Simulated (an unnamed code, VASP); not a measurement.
# One calculation of MnH4, two programs

```
CELL_PARAMETERS angstrom
2.08643 -3.04947 0.00000
2.08643 3.04947 0.00000
0.00000 0.00000 3.53595
ATOMIC_POSITIONS crystal
Mn 0.00000 0.00000 0.50000
H 0.27346 0.72654 0.00000
H 0.72654 0.27346 0.00000
H 0.50000 0.50000 0.50000
H 0.00000 0.00000 0.00000
```

Alike in both runs: task relaxation of cell and atoms; functional PBE; k mesh 6 × 6 × 6; occupations gaussian, width 0.1 eV; collinear spin.

|  | VASP | unnamed code |
| --- | --- | --- |
| version | VASP 6.6.1 | unnamed code |
| potentials or method | VASP PAW PBE potentials, release 64 (Mn_pv, H), cutoff 600 eV | scalar-relativistic, plane waves, PAW |
| valence electrons in the cell | 17 | 19 |

The unnamed code gave:

* gap on the k mesh at the Fermi level, each at its own relaxed structure (eV): none
* net moment per atom (μB): 0.74
* size of the moment on the site where the two differ most (μB): 2.68
* relaxed volume (Å³/atom): 8.85
* relaxed cell length with the largest relative difference (Å): 4.242

**Question.** What did VASP give for the same quantities?

**Answer.** gap on the k mesh at the Fermi level, each at its own relaxed structure (eV): none; net moment per atom (μB): 0.57; size of the moment on the site where the two differ most (μB): 2.86; relaxed volume (Å³/atom): 5.91; relaxed cell length with the largest relative difference (Å): 2.992.

The net moments are unlike, so the other rows may belong to different states. Site moments also hang on the region over which each program counts them. A gap of «none» marks a metal or a gap that the smearing closes. VASP's potentials hold 17 valence electrons a cell and the unnamed code's 19, so a difference there can come from the potentials and not from the codes.

Noted on VASP's run: the volume moved by over 15 %.

How long it took:

- unnamed code: 73 s of wall time on 1 thread of an Arm Neoverse V2, started by `dft run input.yaml --threads 1 --pin off --max-ram 2560MiB --backend cpu --events-out ev --progress --plain --runs-dir out`.

Each run was timed once on a shared host, so it is rough. The unnamed code's time covers its whole relaxation, of 18 steps. The unnamed code was a development build.
